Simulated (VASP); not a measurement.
Crystal: CoSn3.

```
Sn Co
1.0
     4.49228    0.00000    0.00000
     0.00000    4.49228    0.00000
     0.00000    0.00000    4.49228
Sn Co
3 1
Direct
  0.00000 0.50000 0.50000
  0.50000 0.00000 0.50000
  0.50000 0.50000 0.00000
  0.00000 0.00000 0.00000
```

Base run:

| Property | Result |
| --- | --- |
| Program | VASP 6.6.1 |
| Functional | PBE |
| Potentials or basis | VASP PAW PBE potentials, release 64 (Sn_d, Co) |
| Cutoff | 520 eV |
| k mesh | 10 × 10 × 10 |
| Occupations | gaussian, width 0.1 eV |
| Spin | no spin polarisation |

Its results: band gap on the k mesh zero (an odd number of electrons rules out a gap without spin polarisation); pressure -1.6 GPa.

Problem. The run is repeated on the same cell with these changes: functional from PBE to r2SCAN; further incar settings from ALGO = Fast; EDIFF = 1e-06; NBANDS = 34 to ALGO = Normal; EDIFF = 1e-06; NBANDS = 34. What comes out?

Solution. Band gap on the k mesh zero (an odd number of electrons rules out a gap without spin polarisation); pressure -3.7 GPa.

Caveats: spin-orbit coupling is left out, which moves the levels of the heavy elements; the run has no spin polarisation; the cell stands under tension (at least some runs); the PAW data sets were made with another functional, which shifts forces and pressure a little (at least some runs).

Wall-clock times with 4 atoms in the input: PBE single point, 73 s; r2SCAN single point, 3.6 min. They ran on one MPI rank of Intel Xeon 6975P-C (Granite Rapids). Launch command: `mpirun -np 1 vasp_std > vasp.out`. This isn't a like-for-like benchmark. The hosts were shared with other jobs.
